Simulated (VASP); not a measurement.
# Pb (Fm-3m) in VASP: single point with r2SCAN

Aim: the single point of Pb with r2SCAN.

Program: VASP 6.6.1. These are calculated values, not measurements. Logs are shortened: lines on timing, memory, paths and dates and some standing lists are left out, and cuts for length are marked.

## 1. The cell of the first run

The structure is cubic, space group Fm-3m (No. 225). The conventional cell has a = 4.996 Å, b = 4.996 Å, c = 4.996 Å, α = 90.00°, β = 90.00°, γ = 90.00°. Pb (site symmetry m-3m) has 12 Pb at 3.53 Å within 4.6 Å.

## 2. Single point, r2SCAN

POSCAR

```
Pb
1.0
    0.0000000000      2.4981568473      2.4981568473
    2.4981568473      0.0000000000      2.4981568473
    2.4981568473      2.4981568473      0.0000000000
Pb
1
Direct
    0.0000000000      0.0000000000      0.0000000000
```

INCAR.step1

```
SYSTEM = Pb
ALGO     = Normal         ! electronic algorithm
EDIFF    = 1E-5           ! SCF threshold, eV
ENCUT    = 550            ! plane-wave cutoff, eV
GGA      = PE             ! functional
GGA_COMPAT= .FALSE.      
ISMEAR   = 0              ! smearing method
LASPH    = .TRUE.         ! aspherical terms in the spheres
LCHARG   = .FALSE.        ! write CHGCAR
LREAL    = .FALSE.        ! projectors in reciprocal space
LWAVE    = .TRUE.         ! write WAVECAR
NBANDS   = 13             ! bands
NELM     = 120            ! most SCF steps
PREC     = Accurate       ! precision mode
SIGMA    = 0.1            ! smearing width, eV
```

INCAR.step2

```
SYSTEM = Pb
ALGO     = Normal         ! electronic algorithm
EDIFF    = 1E-6           ! SCF threshold, eV
ENCUT    = 550            ! plane-wave cutoff, eV
GGA_COMPAT= .FALSE.      
ISIF     = 2              ! what is computed and relaxed
ISMEAR   = 0              ! smearing method
ISTART   = 1            
LASPH    = .TRUE.         ! aspherical terms in the spheres
LCHARG   = .FALSE.        ! write CHGCAR
LMIXTAU  = .TRUE.       
LREAL    = .FALSE.        ! projectors in reciprocal space
LWAVE    = .FALSE.        ! write WAVECAR
METAGGA  = R2SCAN         ! meta-GGA
NBANDS   = 13             ! bands
NELM     = 120            ! most SCF steps
PREC     = Accurate       ! precision mode
SIGMA    = 0.1            ! smearing width, eV
```

KPOINTS

```
k-points
0
G
  14 14 14
  0 0 0
```

Potentials or basis: VASP PAW PBE potentials, release 64 (Pb_d).

Started as:

```console
cat potpaw_PBE.64/Pb_d/POTCAR > POTCAR
cp INCAR.step1 INCAR
mpirun -np 1 vasp_std > vasp.out
cp INCAR.step2 INCAR
mpirun -np 1 vasp_std > vasp.out
```

OUTCAR:

```text
SYSTEM = Pb
   EDIFF = 1E-6
   ENCUT = 550
   ISIF = 2
   ISMEAR = 0
   ISTART = 1
   LASPH = .TRUE.
   LREAL = .FALSE.
   METAGGA = R2SCAN
   NELM = 120
   PREC = Accurate

 ion  position               nearest neighbor table
   1  0.000  0.000  0.000-

  LATTYP: Found a face centered cubic cell.
 ALAT       =     4.9963136946

  Lattice vectors:

 A1 = (   0.0000000000,   2.4981568473,   2.4981568473)
 A2 = (   2.4981568473,   0.0000000000,   2.4981568473)
 A3 = (   2.4981568473,   2.4981568473,   0.0000000000)

Analysis of symmetry for initial positions (statically):
=====================================================================
 Subroutine PRICEL returns:
 Original cell was already a primitive cell.

 Routine SETGRP: Setting up the symmetry group for a
 face centered cubic supercell.

 Subroutine GETGRP returns: Found 48 space group operations
 (whereof 48 operations were pure point group operations)
 out of a pool of 48 trial point group operations.

The static configuration has the point symmetry O_h .

Analysis of symmetry for dynamics (positions and initial velocities):
=====================================================================
 Subroutine PRICEL returns:
 Original cell was already a primitive cell.

 Routine SETGRP: Setting up the symmetry group for a
 face centered cubic supercell.

 Subroutine GETGRP returns: Found 48 space group operations
 (whereof 48 operations were pure point group operations)
 out of a pool of 48 trial point group operations.

The dynamic configuration has the point symmetry O_h .

 Subroutine INISYM returns: Found 48 space group operations
 (whereof 48 operations are pure point group operations),
 and found     1 'primitive' translations

----------------------------------------------------------------------------------------

                                     Primitive cell

  volume of cell :      31.1809

  direct lattice vectors                    reciprocal lattice vectors
     0.000000000  2.498156847  2.498156847    -0.200147561  0.200147561  0.200147561
     2.498156847  0.000000000  2.498156847     0.200147561 -0.200147561  0.200147561
     2.498156847  2.498156847  0.000000000     0.200147561  0.200147561 -0.200147561

  length of vectors
     3.532927294  3.532927294  3.532927294     0.346665745  0.346665745  0.346665745

  position of ions in fractional coordinates (direct lattice)
     0.000000000  0.000000000  0.000000000

  ion indices of the primitive-cell ions
   primitive index   ion index
                 1           1

----------------------------------------------------------------------------------------

 KPOINTS: k-points

Automatic generation of k-mesh.
 Grid dimensions read from file:
 generate k-points for:   14   14   14

 Generating k-lattice:

  Cartesian coordinates                     Fractional coordinates (reciprocal lattice)
    -0.014296254  0.014296254  0.014296254     0.071428571  0.000000000  0.000000000
     0.014296254 -0.014296254  0.014296254     0.000000000  0.071428571  0.000000000
     0.014296254  0.014296254 -0.014296254     0.000000000  0.000000000  0.071428571

  Length of vectors
     0.024761839  0.024761839  0.024761839

  Shift w.r.t. Gamma in fractional coordinates (k-lattice)
     0.000000000  0.000000000  0.000000000

 Subroutine IBZKPT returns following result:
 ===========================================

 Found    104 irreducible k-points:

 Following reciprocal coordinates:
            Coordinates               Weight
  0.000000  0.000000  0.000000      1.000000
  0.071429  0.000000  0.000000      8.000000
  0.142857  0.000000  0.000000      8.000000
  0.214286  0.000000  0.000000      8.000000
  0.285714  0.000000  0.000000      8.000000
  0.357143  0.000000  0.000000      8.000000
[... 16 lines left out ...]
  0.214286  0.142857  0.000000     24.000000
  0.285714  0.142857  0.000000     24.000000
 [... further k-points ...]
   k-points           NKPTS =    104   k-points in BZ     NKDIM =    104   number of bands    NBANDS=     13
   number of dos      NEDOS =    301   number of ions     NIONS =      1
   total plane-waves  NPLWV =  21952
   dimension x,y,z NGX =    28 NGY =   28 NGZ =   28
   dimension x,y,z NGXF=    56 NGYF=   56 NGZF=   56
   ions per type =               1
   NGX,Y,Z   is equivalent  to a cutoff of  13.18, 13.18, 13.18 a.u.
   NGXF,Y,Z  is equivalent  to a cutoff of  26.35, 26.35, 26.35 a.u.
 SYSTEM =  Pb
   PREC   = accura    normal or accurate (medium, high low for compatibility)
   ISTART =      1    job   : 0-new  1-cont  2-samecut
   ICHARG =      0    charge: 1-file 2-atom 10-const
   ISPIN  =      1    spin polarized calculation?
   LNONCOLLINEAR =      F non collinear calculations
   LSORBIT =      F    spin-orbit coupling
   LASPH  =      T    aspherical Exc in radial PAW
   ENCUT  =  550.0 eV  40.42 Ry    6.36 a.u.   6.76  6.76  6.76*2*pi/ulx,y,z
   NELM   =    120;   NELMIN=  2; NELMDL=  0     # of ELM steps
   EDIFF  = 0.1E-05   stopping-criterion for ELM
   LREAL  =      F    real-space projection
[... 7 lines left out ...]
   TEBEG  =    0.0;   TEEND  =   0.0 temperature during run
   PSTRESS=    0.0 pullay stress
   NELECT =      14.0000    total number of electrons
   NUPDOWN=      -1.0000    fix difference up-down
   EMIN   =  10.00;   EMAX   =-10.00  energy-range for DOS
   EFERMI =   0.00;   METHOD = LEGACY
   ISMEAR =     0;   SIGMA  =   0.10  broadening in eV -4-tet -1-fermi 0-gaus
   EFERMI_NEDOS =   21; number of points for ismear=-14 and -15
   IALGO  =     38    algorithm
   IMIX   =      4    mixing-type and parameters
     AMIX     =   0.40;   BMIX     =  1.00
     AMIX_MAG =   1.60;   BMIX_MAG =  1.00
  volume/ion in A,a.u.               =      31.18       210.42
  Fermi-wavevector in a.u.,A,eV,Ry     =   1.253587  2.368936 21.381288  1.571480
  Thomas-Fermi vector in A             =   2.387433
   LORBIT       =      0    0 simple, 1 ext, 2 COOP (PROOUT), +10 PAW based schemes
   METAGGA = R2SCAN    functional components
   LHFCALC =     F    Hartree Fock is set to
   AEXX    =    0.0000 exact exchange contribution
   IVDW    =     0    specifies the selected vdW correction
   LEPSILON=     F    determine dielectric tensor
   LRPA    =     F    only Hartree local field effects (RPA)
 non-spin polarized calculation
 Gauss-broadening in eV      SIGMA  =   0.10
  energy-cutoff  :      550.00
  volume of cell :       31.18
 maximum number of plane-waves:       941
   NGX = 13   NGY = 13   NGZ = 13

 number of electron      14.0000001 magnetization

 Free energy of the ion-electron system (eV)
  ---------------------------------------------------
  ext. energy  EPLUGINS =         0.00000000
  ---------------------------------------------------
  free energy    TOTEN  =       -56.28406821 eV

  energy without entropy =      -56.28164131  energy(sigma->0) =      -56.28285476

 E-fermi :   6.9461     XC(G=0): -10.7746

 val. band max:        6.8228697562   @ k =   0.3571   0.1429   0.0714
 cond. band min:       6.9497233960   @ k =   0.3571   0.2143   0.0000
 fundamental gap:      0.1268536398
 Fermi energy:         6.9461023460

 k-point     1 :       0.0000    0.0000    0.0000
  band No.  band energies     occupation
      1     -10.7890      2.00000
      2     -10.7890      2.00000
      3     -10.7890      2.00000
      4     -10.6531      2.00000
      5     -10.6531      2.00000
      6      -5.1891      2.00000
      7      14.4171      0.00000
      8      14.4171      0.00000
      9      14.4171      0.00000
     10      17.3130      0.00000
     11      18.8371      0.00000
     12      19.8121      0.00000
     13      19.8121      0.00000

 k-point     2 :       0.0714    0.0000    0.0000
  band No.  band energies     occupation
      1     -10.7891      2.00000
      2     -10.7817      2.00000
      3     -10.7817      2.00000
      4     -10.6535      2.00000
      5     -10.6535      2.00000
      6      -5.0888      2.00000
      7      13.2448      0.00000
      8      14.2908      0.00000
      9      14.2908      0.00000
     10      17.0274      0.00000
     11      19.3531      0.00000
     12      20.0363      0.00000
     13      20.0363      0.00000

 k-point     3 :       0.1429    0.0000    0.0000
  band No.  band energies     occupation
      1     -10.7901      2.00000
      2     -10.7651      2.00000
      3     -10.7651      2.00000
      4     -10.6507      2.00000
      5     -10.6507      2.00000
      6      -4.7880      2.00000
      7      11.0578      0.00000
      8      13.9698      0.00000
      9      13.9698      0.00000
     10      16.6900      0.00000
     11      20.2476      0.00000
     12      20.5388      0.00000
     13      20.5390      0.00000

 k-point     4 :       0.2143    0.0000    0.0000
  band No.  band energies     occupation
      1     -10.7935      2.00000
      2     -10.7542      2.00000
      3     -10.7542      2.00000
      4     -10.6333      2.00000
      5     -10.6333      2.00000
      6      -4.2892      2.00000
      7       8.7877      0.00000
      8      13.5650      0.00000
      9      13.5650      0.00000
     10      16.4525      0.00000
     11      19.5501      0.00000
     12      20.1042      0.00000
     13      20.1042      0.00000

 k-point     5 :       0.2857    0.0000    0.0000
  band No.  band energies     occupation
      1     -10.7996      2.00000
      2     -10.7572      2.00000
      3     -10.7572      2.00000
      4     -10.5982      2.00000
      5     -10.5982      2.00000
      6      -3.6054      2.00000
      7       6.6573      1.99996
      8      13.1678      0.00000
      9      13.1678      0.00000
     10      16.3367      0.00000
     11      18.6065      0.00000
     12      19.4405      0.00000
     13      19.4405      0.00000
[... 257 lines left out ...]
 k-point    22 :       0.1429    0.1429    0.0000
  band No.  band energies     occupation
      1     -10.8194      2.00000
      2     -10.7346      2.00000
      3     -10.7346      2.00000
      4     -10.6854      2.00000
      5     -10.6303      2.00000
      6      -4.6547      2.00000
      7      11.9893      0.00000
      8      12.7018      0.00000
      9      12.7018      0.00000
     10      15.9524      0.00000
     11      18.0194      0.00000
     12      22.1139      0.00000
     13      22.1427      0.00000

 k-point    23 :       0.2143    0.1429    0.0000
  band No.  band energies     occupation
      1     -10.8285      2.00000
      2     -10.7194      2.00000
      3     -10.7119      2.00000
      4     -10.6895      2.00000
      5     -10.6145      2.00000
      6      -4.2887      2.00000
      7      10.2524      0.00000
      8      12.1391      0.00000
      9      12.4504      0.00000
     10      15.9625      0.00000
     11      17.1181      0.00000
     12      21.6007      0.00000
     13      22.6846      0.00000

 k-point    24 :       0.2857    0.1429    0.0000
  band No.  band energies     occupation
      1     -10.8289      2.00000
      2     -10.7322      2.00000
      3     -10.7045      2.00000
      4     -10.6630      2.00000
      5     -10.5842      2.00000
      6      -3.7302      2.00000
      7       8.1876      0.00000
      8      11.7157      0.00000
      9      11.9576      0.00000
     10      15.8413      0.00000
     11      17.4304      0.00000
     12      21.1413      0.00000
     13      21.9913      0.00000

 [... further k-points ...]

------------------------ aborting loop because EDIFF is reached ----------------------------------------

  FORCE on cell =-STRESS in cart. coord.  units (eV):
  Direction    XX          YY          ZZ          XY          YZ          ZX
  --------------------------------------------------------------------------------------
  -------------------------------------------------------------------------------------
  Total       -0.0037696     -0.0037696     -0.0037696     -0.0000000     -0.0000000     -0.0000000
  in kB       -0.1936950     -0.1936950     -0.1936950     -0.0000000     -0.0000000     -0.0000000
  external PRESSURE =      -0.1936950 kB  Pullay stress =       0.0000000 kB

 VOLUME and BASIS-vectors are now :
 -----------------------------------------------------------------------------
  energy-cutoff  :      550.00
  volume of cell :       31.18
      direct lattice vectors                 reciprocal lattice vectors
     0.000000000  2.498156847  2.498156847    -0.200147561  0.200147561  0.200147561
     2.498156847  0.000000000  2.498156847     0.200147561 -0.200147561  0.200147561
     2.498156847  2.498156847  0.000000000     0.200147561  0.200147561 -0.200147561

 POSITION                                       TOTAL-FORCE (eV/Angst)
 -----------------------------------------------------------------------------------
      0.00000      0.00000      0.00000        -0.000000     -0.000000     -0.000000
 -----------------------------------------------------------------------------------
    total drift:                               -0.000000     -0.000000     -0.000000

  FREE ENERGIE OF THE ION-ELECTRON SYSTEM (eV)
  ---------------------------------------------------
  free  energy   TOTEN  =       -56.2840682064 eV

  energy  without entropy=      -56.2816413136  energy(sigma->0) =      -56.28285476
```

It took 2.9 min on 1 thread of Intel Xeon 8481C, shared host; peak memory 0.19 GiB.

What came out:

- Free energy: -56.2841 eV
- Pressure: 0.0 GPa
- Band gap on the k mesh: zero (bands 7 and 8 overlap by 9.04 eV)

Levels at points of the mesh, in eV from the Fermi level:
| k point | band 3 | band 4 | band 5 | band 6 | band 7 | band 8 | band 9 | band 10 | band 11 | band 12 |
| --- | --- | --- | --- | --- | --- | --- | --- | --- | --- | --- |
| (0.00, 0.00, 0.00) | -17.74 | -17.60 | -17.60 | -12.14 | 7.47 | 7.47 | 7.47 | 10.37 | 11.89 | 12.87 |
| (0.50, 0.00, 0.00) | -17.72 | -17.47 | -17.47 | -8.49 | -4.27 | 5.61 | 5.61 | 9.77 | 9.91 | 11.60 |
| (0.50, 0.50, 0.00) | -17.48 | -17.43 | -17.43 | -7.05 | -3.38 | 2.06 | 2.06 | 5.80 | 6.90 | 19.11 |

Caveat: the PAW data sets were made with another functional, which shifts forces and pressure a little; spin-orbit coupling is left out, which moves the levels of the heavy elements.

The gap in the log of VASP goes by the Fermi energy; the results here count the filled bands.